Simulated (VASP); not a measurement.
Runs of VASP 6.6.1 on Pd. The structure is that of space group Im-3m (No. 229), or close to it. The cells are those of the table. This isn't the form of Pd at room conditions, which is fcc.

```csv
task,spin,cell,k mesh,gap on the mesh (eV),pressure (GPa)
single point,off,"a = 2.606 Å, angles 109.5°, 1 atom",23 × 23 × 23,none,28.7
single point,off,"a = 2.683 Å, angles 109.5°, 1 atom",23 × 23 × 23,none,(a)
single point,"non-collinear, zero start, SOC","a = 2.720 Å, angles 109.5°, 1 atom",14 × 14 × 14,-,-0.1
single point,off,"a = 2.720 Å, angles 109.5°, 1 atom",14 × 14 × 14,none,-0.3
relaxation of cell and atoms,off,"relaxed from a = 2.674 Å, angles 109.5°, 1 atom",14 × 14 × 14,none,0.0
```

Alike in all rows: level PBE; potentials or basis VASP PAW PBE potentials, release 64 (Pd); cutoff (eV) 500; smearing fermi-dirac 0.1 eV.

Estimate the missing entries.

(a) 6.9.

Caveats: the cell stands under pressure (at least some runs).

A k mesh can miss the band edges, and rows without SOC leave out spin-orbit coupling on Pd.

A gap of «none» marks levels without a gap at the run's occupations.

Wall time of the runs: PBE cell relaxation, 36 s; PBE single point (3 runs), 9.7 to 43 s each; PBE single point with spin-orbit coupling, 69 s. They ran on one MPI rank of Intel Xeon (Emerald Rapids) or Intel Xeon 8481C. Launch command of the longest: `mpirun -np 1 vasp_ncl > vasp.out`. This isn't a like-for-like benchmark. The hosts were shared with other jobs.
